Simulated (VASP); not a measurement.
# Na (Im-3m) in VASP: a run that goes wrong, beside a sound one

A flawed run on Na and a sound one for comparison.

Everything below comes from runs of VASP 6.6.1. Logs are shortened: lines on timing, memory, paths and dates and some standing lists are left out, and cuts for length are marked.

## Step 1: The cell of the first run

It takes space group Im-3m (No. 229, cubic). Conventional cell: a = 4.282 Å, b = 4.282 Å, c = 4.282 Å, α = 90.00°, β = 90.00°, γ = 90.00°. Na (site symmetry m-3m) has 14 Na at 3.71 to 4.28 Å within 4.9 Å.

## Step 2: A run with an altered input

INCAR reads:

```
ALGO = Normal ; EDIFF = 1E-6
ENCUT = 300 ; GGA_COMPAT = False
ISMEAR = -5 ; LASPH = True
LCHARG = False ; LMIXTAU = True
LREAL = False ; LWAVE = False
METAGGA = R2SCAN ; NBANDS = 18
NELM = 51 ; PREC = Accurate
SIGMA = 0.1
```

KPOINTS reads:

```
Automatic mesh
0
Gamma
  1 1 1
  0 0 0
```

KPOINTS_OPT reads:

```
path GHNGPH,PN
12
line-mode
reciprocal
 0.0000000000  0.0000000000  0.0000000000  G
 0.5000000000 -0.5000000000  0.5000000000  H

 0.5000000000 -0.5000000000  0.5000000000  H
 0.0000000000  0.0000000000  0.5000000000  N

 0.0000000000  0.0000000000  0.5000000000  N
 0.0000000000  0.0000000000  0.0000000000  G

 0.0000000000  0.0000000000  0.0000000000  G
 0.2500000000  0.2500000000  0.2500000000  P

 0.2500000000  0.2500000000  0.2500000000  P
 0.5000000000 -0.5000000000  0.5000000000  H

 0.2500000000  0.2500000000  0.2500000000  P
 0.0000000000  0.0000000000  0.5000000000  N
```

POSCAR reads:

```
Na
1.0
   -2.1410000000      2.1410000000      2.1410000000
    2.1410000000     -2.1410000000      2.1410000000
    2.1410000000      2.1410000000     -2.1410000000
Na
1
Direct
    0.0000000000      0.0000000000      0.0000000000
```

Potentials or basis: VASP PAW PBE potentials, release 64 (Na_pv).

On the command line:

```sh
cat potpaw_PBE.64/Na_pv/POTCAR > POTCAR
mpirun -np 1 vasp_std > vasp.out
```

OUTCAR:

```text
EDIFF = 1E-6
   ENCUT = 300
   ISMEAR = -5
   LASPH = True
   LREAL = False
   METAGGA = R2SCAN
   NELM = 51
   PREC = Accurate

|       ---->  I REFUSE TO CONTINUE WITH THIS SICK JOB ... BYE!!! <----       |
|                                                                             |
 -----------------------------------------------------------------------------
```

On the terminal:

```text
POSCAR found type information on POSCAR Na
 POSCAR found :  1 types and       1 ions
[... 25 lines left out ...]

1
```

stdout:

```text
POSCAR found type information on POSCAR Na
 POSCAR found :  1 types and       1 ions
 scaLAPACK will be used
 -----------------------------------------------------------------------------
|                                                                             |
[... 16 lines left out ...]
|                                                                             |
|     IBZKPT: tetrahedron method fails for NKPT<4. NKPT = 1                   |
|                                                                             |
|       ---->  I REFUSE TO CONTINUE WITH THIS SICK JOB ... BYE!!! <----       |
|                                                                             |
 -----------------------------------------------------------------------------

1
```

Wall time 0.7 s (1 thread of Intel Xeon 6975P-C (Granite Rapids), shared host).

The input was rejected before any iteration. The fault, put in on purpose: tetrahedra on too few k points (ISMEAR = -5; KPAR = left out; k = 1 × 1 × 1).

## Step 3: Band structure, r2SCAN

INCAR reads:

```
ALGO = Normal ; EDIFF = 1E-6
ENCUT = 520 ; GGA_COMPAT = False
ISMEAR = 2 ; LASPH = True
LCHARG = False ; LMIXTAU = True
LREAL = False ; LWAVE = False
METAGGA = R2SCAN ; NBANDS = 28
NELM = 120 ; PREC = Accurate
SIGMA = 0.05
```

KPOINTS reads:

```
Automatic mesh
0
Gamma
  20 20 20
  0 0 0
```

KPOINTS_OPT is that of step 2.

POSCAR is that of step 2.

Potentials or basis: VASP PAW PBE potentials, release 64 (Na_pv).

On the command line:

```sh
cat potpaw_PBE.64/Na_pv/POTCAR > POTCAR
mpirun -np 1 vasp_std > vasp.out
```

Run time: 10 min. Hardware: 1 thread of Intel Xeon 6975P-C (Granite Rapids), shared host; peak memory 0.42 GiB.

The run converged. Its results:

* Free energy: -3.5537 eV
* Pressure: -0.3 GPa
* Band gap along the path: zero within the smearing

Levels at the corners of the path, in eV from the Fermi level:
```
point  band 1  band 2  band 3  band 4  band 5  band 6  band 7
    Γ  -26.05  -26.05  -26.05   -3.36   12.06   12.06   12.06
    H  -26.07  -26.07  -26.07    4.62    4.62    5.11    5.11
    H  -26.07  -26.07  -26.07    4.62    4.62    5.11    5.11
    N  -26.08  -26.06  -26.05    0.72    1.38    8.44    9.64
    N  -26.08  -26.06  -26.05    0.72    1.38    8.44    9.64
    Γ  -26.05  -26.05  -26.05   -3.36   12.06   12.06   12.06
    Γ  -26.05  -26.05  -26.05   -3.36   12.06   12.06   12.06
    P  -26.06  -26.06  -26.06    2.78    2.78    2.78    4.88
    P  -26.06  -26.06  -26.06    2.78    2.78    2.78    4.88
    H  -26.07  -26.07  -26.07    4.62    4.62    5.11    5.11
    P  -26.06  -26.06  -26.06    2.78    2.78    2.78    4.88
    N  -26.08  -26.06  -26.05    0.72    1.38    8.44    9.64
```

Caveat: the PAW data sets were made with another functional, which shifts forces and pressure a little.
